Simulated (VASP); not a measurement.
# KI (Fm-3m) in VASP: notebook

Runs on KI. Level: r2SCAN. Tasks: relaxation of cell and atoms, single point.

Program: VASP 6.6.1. These are calculated values, not measurements. Logs are shortened: lines on timing, memory, paths and dates and some standing lists are left out, and cuts for length are marked.

## Step 1: The cell of the first run

Symmetry: Fm-3m, No. 225, cubic system. Conventional cell: a = 7.092 Å, b = 7.092 Å, c = 7.092 Å, α = 90.00°, β = 90.00°, γ = 90.00°. Within 4.7 Å of K (site symmetry m-3m) lie 6 I at 3.55 Å. I (site symmetry m-3m) has 6 K at 3.55 Å within 4.7 Å.

## Step 2: Relaxation of cell and atoms, r2SCAN, target pressure 2 GPa, at which the enthalpy is minimised

Input file POSCAR:

```
KI
1.0
    3.5459548430      3.5459548430      0.0000000000
   -3.5459548430      3.5459548430      0.0000000000
    0.0000000000      3.5459548430      3.5459548430
K I
1 1
Direct
    0.0000000000      0.0000000000      0.0000000000
    0.5000000000      0.5000000000      0.0000000000
```

Input file INCAR.step1:

```
PREC = Accurate
ENCUT = 600
ISMEAR = 0
SIGMA = 0.01
LREAL = False
LASPH = True
NELM = 60
GGA = PE
ALGO = Normal
EDIFF = 1E-4
LWAVE = True
LCHARG = False
```

Input file INCAR.step2:

```
PREC = Accurate
ENCUT = 600
EDIFF = 1E-6
ISMEAR = 0
SIGMA = 0.01
LREAL = False
LASPH = True
NELM = 60
ALGO = Normal
ISIF = 3
LWAVE = False
LCHARG = False
METAGGA = R2SCAN
LMIXTAU = True
IBRION = 2
NSW = 100
EDIFFG = -0.002
PSTRESS = 20.0
ISTART = 1
```

Input file KPOINTS:

```
Automatic mesh
0
Gamma
  6 6 6
```

Potentials or basis: VASP PAW PBE potentials, release 64 (K_sv, I).

The run is started by

```bash
cat potpaw_PBE.64/K_sv/POTCAR potpaw_PBE.64/I/POTCAR > POTCAR
cp INCAR.step1 INCAR
mpirun -np 1 vasp_std > vasp.out
cp INCAR.step2 INCAR
mpirun -np 1 vasp_std > vasp.out
```

OUTCAR:

```text
PREC = Accurate
   ENCUT = 600
   EDIFF = 1E-6
   ISMEAR = 0
   LREAL = False
   LASPH = True
   NELM = 60
   ISIF = 3
   METAGGA = R2SCAN
   IBRION = 2
   NSW = 100
   EDIFFG = -0.002
   PSTRESS = 20.0
   ISTART = 1

 ion  position               nearest neighbor table
   1  0.000  0.000  0.000-   2 3.55   2 3.55   2 3.55   2 3.55   2 3.55   2 3.55
   2  0.500  0.500  0.000-   1 3.55   1 3.55   1 3.55   1 3.55   1 3.55   1 3.55

  LATTYP: Found a face centered cubic cell.
 ALAT       =     7.0919096860

  Lattice vectors:

 A1 = (   0.0000000000,   3.5459548430,   3.5459548430)
 A2 = (   3.5459548430,   0.0000000000,   3.5459548430)
 A3 = (   3.5459548430,   3.5459548430,   0.0000000000)

Analysis of symmetry for initial positions (statically):
=====================================================================
 Subroutine PRICEL returns:
 Original cell was already a primitive cell.

 Routine SETGRP: Setting up the symmetry group for a
 face centered cubic supercell.

 Subroutine GETGRP returns: Found 48 space group operations
 (whereof 48 operations were pure point group operations)
 out of a pool of 48 trial point group operations.

The static configuration has the point symmetry O_h .

Analysis of symmetry for dynamics (positions and initial velocities):
=====================================================================
 Subroutine PRICEL returns:
 Original cell was already a primitive cell.

 Routine SETGRP: Setting up the symmetry group for a
 face centered cubic supercell.

 Subroutine GETGRP returns: Found 48 space group operations
 (whereof 48 operations were pure point group operations)
 out of a pool of 48 trial point group operations.

The dynamic configuration has the point symmetry O_h .

 Subroutine INISYM returns: Found 48 space group operations
 (whereof 48 operations are pure point group operations),
 and found     1 'primitive' translations

----------------------------------------------------------------------------------------

                                     Primitive cell

  volume of cell :      89.1722

  direct lattice vectors                    reciprocal lattice vectors
     3.545954843  3.545954843  0.000000000     0.141005744  0.141005744 -0.141005744
    -3.545954843  3.545954843  0.000000000    -0.141005744  0.141005744 -0.141005744
     0.000000000  3.545954843  3.545954843     0.000000000  0.000000000  0.282011488

  length of vectors
     5.014737431  5.014737431  5.014737431     0.244229112  0.244229112  0.282011488

  position of ions in fractional coordinates (direct lattice)
     0.000000000  0.000000000  0.000000000
     0.500000000  0.500000000  0.000000000

  ion indices of the primitive-cell ions
   primitive index   ion index
                 1           1
                 2           2

----------------------------------------------------------------------------------------

 KPOINTS: Automatic mesh

Automatic generation of k-mesh.
 Grid dimensions read from file:
 generate k-points for:    6    6    6

 Generating k-lattice:

  Cartesian coordinates                     Fractional coordinates (reciprocal lattice)
     0.023500957  0.023500957 -0.023500957     0.166666667  0.000000000  0.000000000
    -0.023500957  0.023500957 -0.023500957     0.000000000  0.166666667  0.000000000
     0.000000000  0.000000000  0.047001915     0.000000000  0.000000000  0.166666667

  Length of vectors
     0.040704852  0.040704852  0.047001915

  Shift w.r.t. Gamma in fractional coordinates (k-lattice)
     0.000000000  0.000000000  0.000000000

 Subroutine IBZKPT returns following result:
 ===========================================

 Found     16 irreducible k-points:

 Following reciprocal coordinates:
            Coordinates               Weight
  0.000000  0.000000  0.000000      1.000000
  0.166667  0.000000  0.000000      8.000000
  0.333333  0.000000  0.000000      8.000000
  0.500000  0.000000  0.000000      4.000000
  0.166667  0.166667  0.000000     12.000000
  0.333333  0.166667  0.000000     24.000000
[... 8 lines left out ...]
  0.500000  0.333333  0.166667     24.000000
  0.500000  0.500000  0.166667     12.000000
   k-points           NKPTS =     16   k-points in BZ     NKDIM =     16   number of bands    NBANDS=     12
   number of dos      NEDOS =    301   number of ions     NIONS =      2
   total plane-waves  NPLWV =  64000
   dimension x,y,z NGX =    40 NGY =   40 NGZ =   40
   dimension x,y,z NGXF=    80 NGYF=   80 NGZF=   80
   ions per type =               1   1
   NGX,Y,Z   is equivalent  to a cutoff of  13.26, 13.26, 13.26 a.u.
   NGXF,Y,Z  is equivalent  to a cutoff of  26.52, 26.52, 26.52 a.u.
 SYSTEM =  unknown system
   PREC   = accura    normal or accurate (medium, high low for compatibility)
   ISTART =      1    job   : 0-new  1-cont  2-samecut
   ICHARG =      0    charge: 1-file 2-atom 10-const
   ISPIN  =      1    spin polarized calculation?
   LNONCOLLINEAR =      F non collinear calculations
   LSORBIT =      F    spin-orbit coupling
   LASPH  =      T    aspherical Exc in radial PAW
   ENCUT  =  600.0 eV  44.10 Ry    6.64 a.u.  10.02 10.02 10.02*2*pi/ulx,y,z
   NELM   =     60;   NELMIN=  2; NELMDL=  0     # of ELM steps
   EDIFF  = 0.1E-05   stopping-criterion for ELM
   LREAL  =      F    real-space projection
   EDIFFG = -.2E-02   stopping-criterion for IOM
   NSW    =    100    number of steps for IOM
   IBRION =      2    ionic relax: 0-MD 1-quasi-New 2-CG
   NFREE  =      1    steps in history (QN), initial steepest desc. (CG)
   ISIF   =      3    stress and relaxation
   ISYM   =      2    0-nonsym 1-usesym 2-fastsym
   POTIM  = 0.5000    time-step for ionic-motion
   TEBEG  =    0.0;   TEEND  =   0.0 temperature during run
   PSTRESS=   20.0 pullay stress
   NELECT =      16.0000    total number of electrons
   NUPDOWN=      -1.0000    fix difference up-down
   EMIN   =  10.00;   EMAX   =-10.00  energy-range for DOS
   EFERMI =   0.00;   METHOD = LEGACY
   ISMEAR =     0;   SIGMA  =   0.01  broadening in eV -4-tet -1-fermi 0-gaus
   EFERMI_NEDOS =   21; number of points for ismear=-14 and -15
   IALGO  =     38    algorithm
   IMIX   =      4    mixing-type and parameters
     AMIX     =   0.40;   BMIX     =  1.00
     AMIX_MAG =   1.60;   BMIX_MAG =  1.00
  volume/ion in A,a.u.               =      44.59       300.88
  Fermi-wavevector in a.u.,A,eV,Ry     =   0.923361  1.744900 11.600272  0.852596
  Thomas-Fermi vector in A             =   2.048989
   LORBIT       =      0    0 simple, 1 ext, 2 COOP (PROOUT), +10 PAW based schemes
   METAGGA = R2SCAN    functional components
   LHFCALC =     F    Hartree Fock is set to
   AEXX    =    0.0000 exact exchange contribution
   IVDW    =     0    specifies the selected vdW correction
   LEPSILON=     F    determine dielectric tensor
   LRPA    =     F    only Hartree local field effects (RPA)
 conjugate gradient relaxation of ions
 non-spin polarized calculation
 Gauss-broadening in eV      SIGMA  =   0.01
  energy-cutoff  :      600.00
  volume of cell :       89.17
 maximum number of plane-waves:      2993
   NGX = 21   NGY = 21   NGZ = 21

--------------------------------------- Ionic step        1  -------------------------------------------

 number of electron      15.9999999 magnetization

 Free energy of the ion-electron system (eV)
  ---------------------------------------------------
  ext. energy  EPLUGINS =         0.00000000
  ---------------------------------------------------
  free energy    TOTEN  =       -33.98572660 eV

  energy without entropy =      -33.98572660  energy(sigma->0) =      -33.98572660

------------------------ aborting loop because EDIFF is reached ----------------------------------------

  FORCE on cell =-STRESS in cart. coord.  units (eV):
  Direction    XX          YY          ZZ          XY          YZ          ZX
  --------------------------------------------------------------------------------------
  -------------------------------------------------------------------------------------
  Total        0.0067544      0.0067544      0.0067544      0.0000000      0.0000000      0.0000000
  in kB        0.1213575      0.1213575      0.1213575      0.0000000      0.0000000      0.0000000
  external PRESSURE =     -19.8786425 kB  Pullay stress =      20.0000000 kB

 VOLUME and BASIS-vectors are now :
 -----------------------------------------------------------------------------
  energy-cutoff  :      600.00
  volume of cell :       89.17
      direct lattice vectors                 reciprocal lattice vectors
     3.545954843  3.545954843  0.000000000     0.141005744  0.141005744 -0.141005744
    -3.545954843  3.545954843  0.000000000    -0.141005744  0.141005744 -0.141005744
     0.000000000  3.545954843  3.545954843     0.000000000  0.000000000  0.282011488
[... 122 lines left out ...]
  FREE ENERGIE OF THE ION-ELECTRON SYSTEM (eV)
  ---------------------------------------------------
  free  energy   TOTEN  =       -33.9299134374 eV

  energy  without entropy=      -33.9299134374  energy(sigma->0) =      -33.92991344

  enthalpy is  TOTEN    =       -32.9409358185 eV   P V=        0.9889776189

--------------------------------------- Ionic step        5  -------------------------------------------

 number of electron      16.0000000 magnetization

 Free energy of the ion-electron system (eV)
  ---------------------------------------------------
  ext. energy  EPLUGINS =         0.00000000
  ---------------------------------------------------
  free energy    TOTEN  =       -33.93036500 eV

  energy without entropy =      -33.93036500  energy(sigma->0) =      -33.93036500

 E-fermi :  -0.0961     XC(G=0):  -7.9715

 val. band max:       -0.1553702314   @ k =   0.0000   0.0000   0.0000
 cond. band min:       4.7515147224   @ k =   0.0000   0.0000   0.0000
 fundamental gap:      4.9068849538
 Fermi energy:        -0.0961417173

 k-point     1 :       0.0000    0.0000    0.0000
  band No.  band energies     occupation
      1     -29.6506      2.00000
      2     -12.3822      2.00000
      3     -12.3822      2.00000
      4     -12.3822      2.00000
      5     -11.1526      2.00000
      6      -0.1554      2.00000
      7      -0.1554      2.00000
      8      -0.1554      2.00000
      9       4.7515      0.00000
     10       6.8173      0.00000
     11       6.8173      0.00000
     12       6.8173      0.00000

 k-point     2 :       0.1667    0.0000    0.0000
  band No.  band energies     occupation
      1     -29.6497      2.00000
      2     -12.4647      2.00000
      3     -12.3827      2.00000
      4     -12.3827      2.00000
      5     -11.0221      2.00000
      6      -0.6493      2.00000
      7      -0.2742      2.00000
      8      -0.2742      2.00000
      9       5.4061      0.00000
     10       6.7699      0.00000
     11       7.1557      0.00000
     12       7.1557      0.00000
[... 230 lines left out ...]
 POSITION                                       TOTAL-FORCE (eV/Angst)
 -----------------------------------------------------------------------------------
      0.00000      0.00000      0.00000        -0.000000     -0.000000      0.000000
      0.00000      6.81880      3.40940         0.000000      0.000000      0.000000
 -----------------------------------------------------------------------------------
    total drift:                                0.000000     -0.000000      0.000000

  FREE ENERGIE OF THE ION-ELECTRON SYSTEM (eV)
  ---------------------------------------------------
  free  energy   TOTEN  =       -33.9303650001 eV

  energy  without entropy=      -33.9303650001  energy(sigma->0) =      -33.93036500

  enthalpy is  TOTEN    =       -32.9409369188 eV   P V=        0.9894280812

 reached required accuracy - stopping structural energy minimisation
```

Wall time 2.6 min (1 thread of Intel Xeon 6975P-C (Granite Rapids), shared host); peak memory 0.28 GiB.

What came out:

```yaml
Free_energy: -33.9304 eV
Relaxed_volume: 39.63 Å³/atom
Relaxed_cell: a = 4.822 Å, b = 4.822 Å, c = 4.822 Å, α = 60.00°, β = 60.00°, γ = 90.00°
Space_group_after_relaxing_to_0.1_Å: Fm-3m (No. 225)
Energy_change_on_relaxing_the_run_minimises_the_enthalpy: +27.7 meV/atom
Ionic_steps: 5
Pressure_after_relaxing: 2.0 GPa
Band_gap_on_the_k_mesh: 4.91 eV
```

Step by step:
| step | energy change (eV) | largest force (eV/Å) | pressure (GPa) | volume (Å³) |
| --- | --- | --- | --- | --- |
| 1 | 0.0000 | 0.0000 | 0.01 | 89.17 |
| 2 | 0.0256 | 0.0000 | 1.26 | 82.22 |
| 3 | 0.0535 | 0.0000 | 1.95 | 79.41 |
| 4 | 0.0558 | 0.0000 | 2.01 | 79.23 |
| 5 | 0.0554 | 0.0000 | 1.99 | 79.26 |

Final structure:
```
K I
1.0
     3.40940    3.40940    0.00000
    -3.40940    3.40940    0.00000
     0.00000    3.40940    3.40940
K I
1 1
Direct
  0.00000 0.00000 0.00000
  0.50000 0.50000 0.00000
```

Levels at points of the mesh, in eV from the valence-band top:
| k point | band 4 | band 5 | band 6 | band 7 | band 8 | band 9 | band 10 | band 11 | band 12 |
| --- | --- | --- | --- | --- | --- | --- | --- | --- | --- |
| (0.00, 0.00, 0.00) | -12.23 | -11.00 | 0.00 | 0.00 | 0.00 | 4.91 | 6.97 | 6.97 | 6.97 |
| (0.50, 0.00, 0.00) | -12.23 | -10.53 | -1.59 | -0.44 | -0.44 | 6.13 | 8.62 | 8.98 | 8.98 |
| (0.50, 0.50, 0.00) | -12.26 | -10.79 | -1.20 | -0.44 | -0.44 | 5.17 | 6.75 | 8.92 | 9.90 |

Caveat: the cell is relaxed towards a set pressure, so the run minimises the enthalpy, not the energy; the PAW data sets were made with another functional, which shifts forces and pressure a little; spin-orbit coupling is left out, which moves the levels of the heavy elements. A k mesh can miss the band edges.

## Step 3: Single point, r2SCAN

This run uses another cell than the first one, of 39.57 Å³/atom.

Input file POSCAR:

```
KI
1.0
    3.4075900414      3.4075900414      0.0000000000
   -3.4075900414      3.4075900414      0.0000000000
    0.0000000000      3.4075900414      3.4075900414
K I
1 1
Direct
    0.0000000000      0.0000000000      0.0000000000
    0.5000000000      0.5000000000      0.0000000000
```

Input file INCAR.step1:

```
ALGO = Normal
EDIFF = 1E-4
ENCUT = 520
GGA = PE
ISMEAR = 0
LASPH = T
LCHARG = F
LREAL = F
LWAVE = T
NBANDS = 15
NELM = 80
PREC = Accurate
SIGMA = 0.01
```

Input file INCAR.step2:

```
ALGO = Normal
EDIFF = 1E-6
ENCUT = 520
ISIF = 2
ISMEAR = 0
ISTART = 1
LASPH = T
LCHARG = T
LELF = T
LMIXTAU = T
LREAL = F
LVHAR = T
LWAVE = F
METAGGA = R2SCAN
NBANDS = 15
NELM = 80
PREC = Accurate
SIGMA = 0.01
```

Input file KPOINTS:

```
k-points
0
Gamma
  6 6 6
```

Potentials or basis: VASP PAW PBE potentials, release 64 (K_sv, I).

The run is started by

```bash
cat potpaw_PBE.64/K_sv/POTCAR potpaw_PBE.64/I/POTCAR > POTCAR
cp INCAR.step1 INCAR
mpirun -np 1 vasp_std > vasp.out
cp INCAR.step2 INCAR
mpirun -np 1 vasp_std > vasp.out
```

OUTCAR:

```text
EDIFF = 1E-6
   ENCUT = 520
   ISIF = 2
   ISMEAR = 0
   ISTART = 1
   LASPH = T
   LREAL = F
   METAGGA = R2SCAN
   NELM = 80
   PREC = Accurate

 ion  position               nearest neighbor table
   1  0.000  0.000  0.000-   2 3.41   2 3.41   2 3.41   2 3.41   2 3.41   2 3.41
   2  0.500  0.500  0.000-   1 3.41   1 3.41   1 3.41   1 3.41   1 3.41   1 3.41

  LATTYP: Found a face centered cubic cell.
 ALAT       =     6.8151800828

  Lattice vectors:

[... 464 lines left out ...]
------------------------ aborting loop because EDIFF is reached ----------------------------------------

  FORCE on cell =-STRESS in cart. coord.  units (eV):
  Direction    XX          YY          ZZ          XY          YZ          ZX
  --------------------------------------------------------------------------------------
  -------------------------------------------------------------------------------------
  Total        0.9914531      0.9914531      0.9914531     -0.0000000     -0.0000000     -0.0000000
  in kB       20.0729292     20.0729292     20.0729292     -0.0000000     -0.0000000     -0.0000000
  external PRESSURE =      20.0729292 kB  Pullay stress =       0.0000000 kB

 VOLUME and BASIS-vectors are now :
 -----------------------------------------------------------------------------
  energy-cutoff  :      520.00
  volume of cell :       79.14
      direct lattice vectors                 reciprocal lattice vectors
     3.407590041  3.407590041  0.000000000     0.146731266  0.146731266 -0.146731266
    -3.407590041  3.407590041  0.000000000    -0.146731266  0.146731266 -0.146731266
     0.000000000  3.407590041  3.407590041     0.000000000  0.000000000  0.293462532

 POSITION                                       TOTAL-FORCE (eV/Angst)
 -----------------------------------------------------------------------------------
      0.00000      0.00000      0.00000        -0.000000     -0.000000      0.000000
      0.00000      3.40759      0.00000         0.000000      0.000000      0.000000
 -----------------------------------------------------------------------------------
    total drift:                               -0.000000      0.000000     -0.000000

  FREE ENERGIE OF THE ION-ELECTRON SYSTEM (eV)
  ---------------------------------------------------
  free  energy   TOTEN  =       -33.9268115837 eV

  energy  without entropy=      -33.9268115837  energy(sigma->0) =      -33.92681158
```

OSZICAR.step1:

```text
N       E                     dE             d eps       ncg     rms          rms(c)
DAV:   1     0.965488934593E+02    0.96549E+02   -0.66068E+03   480   0.924E+02
DAV:   2    -0.111850579551E-01   -0.96560E+02   -0.89734E+02   620   0.220E+02
DAV:   3    -0.530583424195E+01   -0.52946E+01   -0.52711E+01   679   0.462E+01
DAV:   4    -0.553729277256E+01   -0.23146E+00   -0.23140E+00   737   0.855E+00
DAV:   5    -0.553997741126E+01   -0.26846E-02   -0.26846E-02   671   0.877E-01    0.383E+00
DAV:   6    -0.547078321474E+01    0.69194E-01   -0.79239E-02   592   0.176E+00    0.268E+00
DAV:   7    -0.546961312869E+01    0.11701E-02   -0.10811E-01   634   0.179E+00    0.778E-01
DAV:   8    -0.547281939366E+01   -0.32063E-02   -0.12215E-02   508   0.761E-01    0.145E-01
DAV:   9    -0.547317497702E+01   -0.35558E-03   -0.62024E-04   655   0.159E-01    0.712E-02
DAV:  10    -0.547332513177E+01   -0.15015E-03   -0.13343E-04   535   0.647E-02    0.202E-02
DAV:  11    -0.547335391472E+01   -0.28783E-04   -0.36455E-05   471   0.365E-02
   1 F= -.54733539E+01 E0= -.54733539E+01  d E =-.335067E-39
```

Run time: 52 s. Hardware: 1 thread of Intel Xeon 8481C, shared host; peak memory 0.22 GiB.

What came out:

```yaml
Free_energy: -33.9268 eV
Pressure: 2.0 GPa
Band_gap_on_the_k_mesh: 4.91 eV
```

Caveat: the PAW data sets were made with another functional, which shifts forces and pressure a little; spin-orbit coupling is left out, which moves the levels of the heavy elements.

(Part 1 of 2 ends here.)
